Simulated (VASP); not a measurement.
Write the native input for VASP 6.6.1 that does the following.

```
Task                   : single point
Functional             : PBEsol
Potentials or basis    : VASP PAW PBE potentials, release 64 (W_sv, S)
Cutoff                 : 520 eV
k mesh                 : 12 × 12 × 12
Occupations            : gaussian, width 0.05 eV
Spin                   : no spin polarisation
Dipole correction      : no
Further INCAR settings : ALGO = Normal; EDIFF = 1e-07; NBANDS = 20
```

The structure of WS2 lies in POSCAR:

```
WS2
1.0
    1.5790003843      0.9116362969      5.9167968000
   -1.5790003843      0.9116362969      5.9167968000
    0.0000000000     -1.8232725938      5.9167968000
W S
1 2
Direct
    0.0000000000      0.0000000000      0.0000000000
    0.7503000000      0.7503000000      0.7503000000
    0.5810000000      0.5810000000      0.5810000000
```

This cell differs from its parent crystal: strain +0.000 along x and y, -0.040 along z.

One way to write it, as run:

INCAR

```
SYSTEM = WS2
PREC     = Accurate       ! precision mode
ENCUT    = 520            ! plane-wave cutoff, eV
EDIFF    = 1E-7           ! SCF threshold, eV
ISMEAR   = 0              ! smearing method
SIGMA    = 0.05           ! smearing width, eV
LREAL    = .False.        ! projectors in reciprocal space
LASPH    = .True.         ! aspherical terms in the spheres
NELM     = 100            ! most SCF steps
ALGO     = Normal         ! electronic algorithm
ISIF     = 2              ! what is computed and relaxed
LWAVE    = .False.        ! write WAVECAR
LCHARG   = .False.        ! write CHGCAR
GGA      = PS             ! functional
NBANDS   = 20             ! bands
```

KPOINTS

```
regular mesh
0
Gamma
  12 12 12
  0 0 0
```

Potentials or basis: VASP PAW PBE potentials, release 64 (W_sv, S).

Command:

```console
$ cat potpaw_PBE.64/W_sv/POTCAR potpaw_PBE.64/S/POTCAR > POTCAR
$ mpirun -np 1 vasp_std > vasp.out
```

Results of the run:

```
Pressure               : 7.4 GPa
Largest force          : 1.599 eV/Å
Band gap on the k mesh : 0.60 eV (least direct gap 1.72 eV)
```

Caveat: the cell differs from its parent crystal (strain +0.000 along x and y, -0.040 along z); the stress differs along the axes, from 4 to 14 GPa; the PAW data sets were made with another functional, which shifts forces and pressure a little; spin-orbit coupling is left out, which moves the levels of the heavy elements.

Run time: 3.4 min on 1 thread of Intel(R) Xeon(R) 6975P-C (Granite Rapids), on a shared host, peak memory 0.42 GiB.
